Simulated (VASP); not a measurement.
Here is a VASP 6.6.1 calculation.

The input INCAR:

```
SYSTEM = Al2O3
  ALGO = Normal
  EDIFF = 1E-6
  ENCUT = 600
  GGA = PE
  GGA_COMPAT = .FALSE.
  ISIF = 2
  ISMEAR = 0
  ISYM = 0
  LASPH = .TRUE.
  LCHARG = .FALSE.
  LREAL = .FALSE.
  LWAVE = .FALSE.
  NBANDS = 20
  NELM = 120
  PREC = Accurate
  SIGMA = 0.1
```

KPOINTS

```
k-points
0
G
  3 3 2
  0 0 0
```

File POSCAR:

```
Al2O3
1.0
    1.5008432480      0.8665122532      5.7667137800
   -1.5008432480      0.8665122532      5.7667137800
    0.0000000000     -1.7330245065      5.7667137800
Al O
2 3
Direct
    0.8070612800      0.8070612800      0.8070612800
    0.3067396100      0.3067396100      0.3067396100
    0.9718274100      0.9718274100      0.9718274100
    0.4178758700      0.4178758700      0.4178758700
    0.1934948100      0.1934948100      0.1934948100
```

Potentials or basis: VASP PAW PBE potentials, release 64 (Al, O).

Run with:

```sh
$ cat potpaw_PBE.64/Al/POTCAR potpaw_PBE.64/O/POTCAR > POTCAR
$ mpirun -np 1 vasp_std > vasp.out
```

(1) What does it give for the largest force?

(2) Estimate the band gap on the k mesh.

(3) Predict the pressure.

## Answers

(1) 0.065 eV/Å.

(2) 4.30 eV.

(3) 7.3 GPa.

Caveat: the k points lie up to 0.81 Å⁻¹ apart.

The PBE single point behind this (5 atoms in its input) took 63 s of wall time on one MPI rank of Intel Xeon Platinum 8375C (Ice Lake). The host was shared with other jobs, which can slow a run.
